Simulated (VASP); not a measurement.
# Ni (Fm-3m) in VASP: a series of runs

Runs on Ni. Level: LDA. Tasks: single point.

Program: VASP 6.6.1. These are calculated values, not measurements. Logs are shortened: lines on timing, memory, paths and dates and some standing lists are left out, and cuts for length are marked.

## 1. The cell of the first run

It takes space group Fm-3m (No. 225, cubic). The conventional cell has a = 3.424 Å, b = 3.424 Å, c = 3.424 Å, α = 90.00°, β = 90.00°, γ = 90.00°. Within 3.2 Å of Ni (site symmetry m-3m) lie 12 Ni at 2.42 Å.

## 2. Single point, LDA (10.04 Å³/atom)

Contents of INCAR:

```
PREC     = Accurate       # precision mode
ENCUT    = 520            # plane-wave cutoff, eV
EDIFF    = 1E-7           # SCF threshold, eV
ISMEAR   = 0              # smearing method
SIGMA    = 0.15           # smearing width, eV
LREAL    = F              # projectors in reciprocal space
LASPH    = T              # aspherical terms in the spheres
NELM     = 100            # most SCF steps
ALGO     = Fast           # electronic algorithm
ISIF     = 2              # what is computed and relaxed
LWAVE    = F              # write WAVECAR
LCHARG   = T              # write CHGCAR
LELF     = T              # ELF
LVHAR    = T            
NBANDS   = 11             # bands
```

Contents of KPOINTS:

```
Automatic mesh
0
Gamma
  24 24 24
```

Contents of POSCAR:

```
Ni
1.0
    0.0000000000      1.7121260312      1.7121260312
    1.7121260312      0.0000000000      1.7121260312
    1.7121260312      1.7121260312      0.0000000000
Ni
1
Direct
    0.0000000000      0.0000000000      0.0000000000
```

Potentials or basis: VASP PAW LDA potentials, release 64 (Ni).

Command:

```console
$ cat potpaw_LDA.64/Ni/POTCAR > POTCAR
$ mpirun -np 1 vasp_std > vasp.out
```

OUTCAR:

```text
PREC = Accurate
   ENCUT = 520
   EDIFF = 1E-7
   ISMEAR = 0
   LREAL = F
   LASPH = T
   NELM = 100
   ISIF = 2

 ion  position               nearest neighbor table
   1  0.000  0.000  0.000-

  LATTYP: Found a face centered cubic cell.
 ALAT       =     3.4242520624

  Lattice vectors:

 A1 = (   0.0000000000,   1.7121260312,   1.7121260312)
 A2 = (   1.7121260312,   0.0000000000,   1.7121260312)
 A3 = (   1.7121260312,   1.7121260312,   0.0000000000)

Analysis of symmetry for initial positions (statically):
=====================================================================
 Subroutine PRICEL returns:
 Original cell was already a primitive cell.

 Routine SETGRP: Setting up the symmetry group for a
 face centered cubic supercell.

 Subroutine GETGRP returns: Found 48 space group operations
 (whereof 48 operations were pure point group operations)
 out of a pool of 48 trial point group operations.

The static configuration has the point symmetry O_h .

Analysis of symmetry for dynamics (positions and initial velocities):
=====================================================================
 Subroutine PRICEL returns:
 Original cell was already a primitive cell.

 Routine SETGRP: Setting up the symmetry group for a
 face centered cubic supercell.

 Subroutine GETGRP returns: Found 48 space group operations
 (whereof 48 operations were pure point group operations)
 out of a pool of 48 trial point group operations.

The dynamic configuration has the point symmetry O_h .

 Subroutine INISYM returns: Found 48 space group operations
 (whereof 48 operations are pure point group operations),
 and found     1 'primitive' translations

----------------------------------------------------------------------------------------

                                     Primitive cell

  volume of cell :      10.0378

  direct lattice vectors                    reciprocal lattice vectors
     0.000000000  1.712126031  1.712126031    -0.292034576  0.292034576  0.292034576
     1.712126031  0.000000000  1.712126031     0.292034576 -0.292034576  0.292034576
     1.712126031  1.712126031  0.000000000     0.292034576  0.292034576 -0.292034576

  length of vectors
     2.421311854  2.421311854  2.421311854     0.505818724  0.505818724  0.505818724

  position of ions in fractional coordinates (direct lattice)
     0.000000000  0.000000000  0.000000000

  ion indices of the primitive-cell ions
   primitive index   ion index
                 1           1

----------------------------------------------------------------------------------------

 KPOINTS: Automatic mesh

Automatic generation of k-mesh.
 Grid dimensions read from file:
 generate k-points for:   24   24   24

 Generating k-lattice:

  Cartesian coordinates                     Fractional coordinates (reciprocal lattice)
    -0.012168107  0.012168107  0.012168107     0.041666667  0.000000000  0.000000000
     0.012168107 -0.012168107  0.012168107     0.000000000  0.041666667  0.000000000
     0.012168107  0.012168107 -0.012168107     0.000000000  0.000000000  0.041666667

  Length of vectors
     0.021075780  0.021075780  0.021075780

  Shift w.r.t. Gamma in fractional coordinates (k-lattice)
     0.000000000  0.000000000  0.000000000

 Subroutine IBZKPT returns following result:
 ===========================================

 Found    413 irreducible k-points:

 Following reciprocal coordinates:
            Coordinates               Weight
  0.000000  0.000000  0.000000      1.000000
  0.041667  0.000000  0.000000      8.000000
  0.083333  0.000000  0.000000      8.000000
  0.125000  0.000000  0.000000      8.000000
  0.166667  0.000000  0.000000      8.000000
  0.208333  0.000000  0.000000      8.000000
[... 16 lines left out ...]
  0.416667  0.041667  0.000000     24.000000
  0.458333  0.041667  0.000000     24.000000
 [... further k-points ...]
   k-points           NKPTS =    413   k-points in BZ     NKDIM =    413   number of bands    NBANDS=     11
   number of dos      NEDOS =    301   number of ions     NIONS =      1
   total plane-waves  NPLWV =   5832
   dimension x,y,z NGX =    18 NGY =   18 NGZ =   18
   dimension x,y,z NGXF=    36 NGYF=   36 NGZF=   36
   ions per type =               1
   NGX,Y,Z   is equivalent  to a cutoff of  12.36, 12.36, 12.36 a.u.
   NGXF,Y,Z  is equivalent  to a cutoff of  24.72, 24.72, 24.72 a.u.
 SYSTEM =  unknown system
   PREC   = accura    normal or accurate (medium, high low for compatibility)
   ISTART =      0    job   : 0-new  1-cont  2-samecut
   ICHARG =      2    charge: 1-file 2-atom 10-const
   ISPIN  =      1    spin polarized calculation?
   LNONCOLLINEAR =      F non collinear calculations
   LSORBIT =      F    spin-orbit coupling
   LASPH  =      T    aspherical Exc in radial PAW
   ENCUT  =  520.0 eV  38.22 Ry    6.18 a.u.   4.50  4.50  4.50*2*pi/ulx,y,z
   NELM   =    100;   NELMIN=  2; NELMDL= -5     # of ELM steps
   EDIFF  = 0.1E-06   stopping-criterion for ELM
   LREAL  =      F    real-space projection
   EDIFFG = 0.1E-05   stopping-criterion for IOM
   NSW    =      0    number of steps for IOM
   IBRION =     -1    ionic relax: 0-MD 1-quasi-New 2-CG
   NFREE  =      0    steps in history (QN), initial steepest desc. (CG)
   ISIF   =      2    stress and relaxation
   ISYM   =      2    0-nonsym 1-usesym 2-fastsym
   POTIM  = 0.5000    time-step for ionic-motion
   TEBEG  =    0.0;   TEEND  =   0.0 temperature during run
   PSTRESS=    0.0 pullay stress
   NELECT =      10.0000    total number of electrons
   NUPDOWN=      -1.0000    fix difference up-down
   EMIN   =  10.00;   EMAX   =-10.00  energy-range for DOS
   EFERMI =   0.00;   METHOD = LEGACY
   ISMEAR =     0;   SIGMA  =   0.15  broadening in eV -4-tet -1-fermi 0-gaus
   EFERMI_NEDOS =   21; number of points for ismear=-14 and -15
   IALGO  =     68    algorithm
   IMIX   =      4    mixing-type and parameters
     AMIX     =   0.40;   BMIX     =  1.00
     AMIX_MAG =   1.60;   BMIX_MAG =  1.00
  volume/ion in A,a.u.               =      10.04        67.74
  Fermi-wavevector in a.u.,A,eV,Ry     =   1.635043  3.089783 36.373335  2.673365
  Thomas-Fermi vector in A             =   2.726581
   LORBIT       =      0    0 simple, 1 ext, 2 COOP (PROOUT), +10 PAW based schemes
   GGA     = CA    functional components
   LHFCALC =     F    Hartree Fock is set to
   AEXX    =    0.0000 exact exchange contribution
   IVDW    =     0    specifies the selected vdW correction
   LEPSILON=     F    determine dielectric tensor
   LRPA    =     F    only Hartree local field effects (RPA)
 non-spin polarized calculation
 RMM-DIIS sequential band-by-band and
 Gauss-broadening in eV      SIGMA  =   0.15
  energy-cutoff  :      520.00
  volume of cell :       10.04
 maximum number of plane-waves:       290
 NGX is ok and might be reduce to    18
   NGX =  9   NGY =  9   NGZ =  9

 number of electron      10.0000000 magnetization

 number of electron       9.9999991 magnetization

 Free energy of the ion-electron system (eV)
  ---------------------------------------------------
  ext. energy  EPLUGINS =         0.00000000
  ---------------------------------------------------
  free energy    TOTEN  =        -6.56068850 eV

  energy without entropy =       -6.52373912  energy(sigma->0) =       -6.54221381

 E-fermi :  10.0877     XC(G=0): -14.0961

 val. band max:       10.0828173611   @ k =   0.5000   0.0833   0.0000
 cond. band min:      10.0879691646   @ k =   0.4583   0.1250   0.0000
 fundamental gap:      0.0051518035
 Fermi energy:        10.0876781207

 k-point     1 :       0.0000    0.0000    0.0000
  band No.  band energies     occupation
      1       0.6901      2.00000
      2       7.9754      2.00000
      3       7.9754      2.00000
      4       7.9754      2.00000
      5       9.2496      2.00000
      6       9.2496      2.00000
      7      34.6706      0.00000
      8      39.1013      0.00000
      9      39.1013      0.00000
     10      39.1013      0.00000
     11      42.4279      0.00000

 k-point     2 :       0.0417    0.0000    0.0000
  band No.  band energies     occupation
      1       0.7625      2.00000
      2       7.9538      2.00000
      3       7.9932      2.00000
      4       7.9932      2.00000
      5       9.2415      2.00000
      6       9.2415      2.00000
      7      34.5173      0.00000
      8      38.0305      0.00000
      9      38.9495      0.00000
     10      38.9495      0.00000
     11      42.6576      0.00000

 k-point     3 :       0.0833    0.0000    0.0000
  band No.  band energies     occupation
      1       0.9779      2.00000
      2       7.8923      2.00000
      3       8.0430      2.00000
      4       8.0430      2.00000
      5       9.2210      2.00000
      6       9.2210      2.00000
      7      33.7687      0.00000
      8      36.5947      0.00000
      9      38.5920      0.00000
     10      38.5920      0.00000
     11      43.2139      0.00000

 k-point     4 :       0.1250    0.0000    0.0000
  band No.  band energies     occupation
      1       1.3303      2.00000
      2       7.8011      2.00000
      3       8.1126      2.00000
      4       8.1126      2.00000
      5       9.2000      2.00000
      6       9.2000      2.00000
      7      32.0813      0.00000
      8      35.9186      0.00000
      9      38.1722      0.00000
     10      38.1722      0.00000
     11      43.3762      0.00000

 k-point     5 :       0.1667    0.0000    0.0000
  band No.  band energies     occupation
      1       1.8087      2.00000
      2       7.6970      2.00000
      3       8.1801      2.00000
      4       8.1801      2.00000
      5       9.1997      2.00000
      6       9.1997      2.00000
      7      29.9634      0.00000
      8      35.5928      0.00000
      9      37.7659      0.00000
     10      37.7659      0.00000
     11      43.3450      0.00000
[... 211 lines left out ...]
 k-point    21 :       0.3333    0.0417    0.0000
  band No.  band energies     occupation
      1       4.1940      2.00000
      2       7.6840      2.00000
      3       8.0996      2.00000
      4       8.1578      2.00000
      5       9.5791      2.00000
      6       9.7122      1.99960
      7      22.2756      0.00000
      8      33.8561      0.00000
      9      35.2472      0.00000
     10      37.9615      0.00000
     11      40.1917      0.00000

 k-point    22 :       0.3750    0.0417    0.0000
  band No.  band energies     occupation
      1       4.6916      2.00000
      2       8.0051      2.00000
      3       8.0544      2.00000
      4       8.0933      2.00000
      5       9.8089      1.99142
      6       9.8609      1.96749
      7      20.4248      0.00000
      8      33.5007      0.00000
      9      35.1579      0.00000
     10      37.2829      0.00000
     11      39.9382      0.00000

 k-point    23 :       0.4167    0.0417    0.0000
  band No.  band energies     occupation
      1       5.0002      2.00000
      2       7.9593      2.00000
      3       8.0340      2.00000
      4       8.5616      2.00000
      5       9.9816      1.68294
      6      10.0633      1.18181
      7      18.7881      0.00000
      8      33.2053      0.00000
      9      35.1830      0.00000
     10      36.6380      0.00000
     11      39.8307      0.00000

 k-point    24 :       0.4583    0.0417    0.0000
  band No.  band energies     occupation
      1       5.1530      2.00000
      2       7.9168      2.00000
      3       7.9896      2.00000
      4       9.0684      2.00000
      5      10.0572      1.22619
      6      10.3564      0.01128
      7      17.4974      0.00000
      8      32.9908      0.00000
      9      35.3350      0.00000
     10      36.0889      0.00000
     11      39.8582      0.00000

 [... further k-points ...]

------------------------ aborting loop because EDIFF is reached ----------------------------------------

  FORCE on cell =-STRESS in cart. coord.  units (eV):
  Direction    XX          YY          ZZ          XY          YZ          ZX
  --------------------------------------------------------------------------------------
  -------------------------------------------------------------------------------------
  Total       -0.0655723     -0.0655723     -0.0655723      0.0000000      0.0000000      0.0000000
  in kB      -10.4663154    -10.4663154    -10.4663154      0.0000000      0.0000000      0.0000000
  external PRESSURE =     -10.4663154 kB  Pullay stress =       0.0000000 kB

 VOLUME and BASIS-vectors are now :
 -----------------------------------------------------------------------------
  energy-cutoff  :      520.00
  volume of cell :       10.04
      direct lattice vectors                 reciprocal lattice vectors
     0.000000000  1.712126031  1.712126031    -0.292034576  0.292034576  0.292034576
     1.712126031  0.000000000  1.712126031     0.292034576 -0.292034576  0.292034576
     1.712126031  1.712126031  0.000000000     0.292034576  0.292034576 -0.292034576

 POSITION                                       TOTAL-FORCE (eV/Angst)
 -----------------------------------------------------------------------------------
      0.00000      0.00000      0.00000         0.000000     -0.000000      0.000000
 -----------------------------------------------------------------------------------
    total drift:                                0.000000     -0.000000     -0.000000

  FREE ENERGIE OF THE ION-ELECTRON SYSTEM (eV)
  ---------------------------------------------------
  free  energy   TOTEN  =        -6.5606885000 eV

  energy  without entropy=       -6.5237391195  energy(sigma->0) =       -6.54221381
```

Run time: 83 s. Hardware: 1 thread of Intel Xeon Platinum 8259CL at 2.50GHz (Skylake/Cascade Lake), shared host; peak memory 0.15 GiB.

What came out:

- Free energy: -6.5607 eV
- Pressure: -1.0 GPa
- Band gap on the k mesh: zero (bands 5 and 6 overlap by 1.08 eV)

Levels at points of the mesh, in eV from the Fermi level:
```csv
k point,band 2,band 3,band 4,band 5,band 6,band 7,band 8,band 9
"(0.00, 0.00, 0.00)",-2.11,-2.11,-2.11,-0.84,-0.84,24.58,29.01,29.01
"(0.50, 0.00, 0.00)",-2.15,-2.15,-0.25,-0.01,-0.01,6.65,23.06,26.19
"(0.50, 0.50, 0.00)",-4.18,-0.01,0.19,0.19,2.67,10.31,15.71,15.71
```

Caveat: the run has no spin polarisation. Spin polarisation is off, so any magnetic state and its effect on volume and gap are missing.

## 3. Single point, LDA (10.64 Å³/atom)

This run uses another cell than the first one, of 10.64 Å³/atom.

Contents of INCAR:

```
ALGO     = Normal         # electronic algorithm
EDIFF    = 1E-6           # SCF threshold, eV
ENCUT    = 520            # plane-wave cutoff, eV
GGA      = CA             # functional
ISIF     = 2              # what is computed and relaxed
ISMEAR   = 0              # smearing method
LASPH    = True           # aspherical terms in the spheres
LCHARG   = True           # write CHGCAR
LELF     = True           # ELF
LREAL    = False          # projectors in reciprocal space
LVHAR    = True         
LWAVE    = False          # write WAVECAR
NBANDS   = 11             # bands
NELM     = 100            # most SCF steps
PREC     = Accurate       # precision mode
SIGMA    = 0.15           # smearing width, eV
```

Contents of KPOINTS:

```
k-points
0
Gamma
  24 24 24
```

Contents of POSCAR:

```
Ni
1.0
    0.0000000000      1.7457037470      1.7457037470
    1.7457037470      0.0000000000      1.7457037470
    1.7457037470      1.7457037470      0.0000000000
Ni
1
Direct
    0.0000000000      0.0000000000      0.0000000000
```

Potentials or basis: VASP PAW LDA potentials, release 64 (Ni).

Command:

```console
$ cat potpaw_LDA.64/Ni/POTCAR > POTCAR
$ mpirun -np 1 vasp_std > vasp.out
```

Wall time 68 s (1 thread of Intel Xeon Platinum 8259CL at 2.50GHz (Skylake/Cascade Lake), shared host); peak memory 0.15 GiB.

The run converged. Its results:

* Free energy: -6.5314 eV
* Pressure: -13.7 GPa
* Band gap on the k mesh: zero (bands 5 and 6 overlap by 0.98 eV)

Levels at points of the mesh, in eV from the Fermi level:
```tsv
k point	band 2	band 3	band 4	band 5	band 6	band 7	band 8	band 9
(0.00, 0.00, 0.00)	-1.94	-1.94	-1.94	-0.77	-0.77	24.11	28.07	28.07
(0.50, 0.00, 0.00)	-1.97	-1.97	-0.13	-0.01	-0.01	6.22	22.61	25.15
(0.50, 0.50, 0.00)	-3.83	-0.01	0.17	0.17	2.64	9.77	15.16	15.16
```

Caveat: the cell stands under tension; the run has no spin polarisation. Spin polarisation is off, so any magnetic state and its effect on volume and gap are missing.

(Continued in part 2 of 2.)
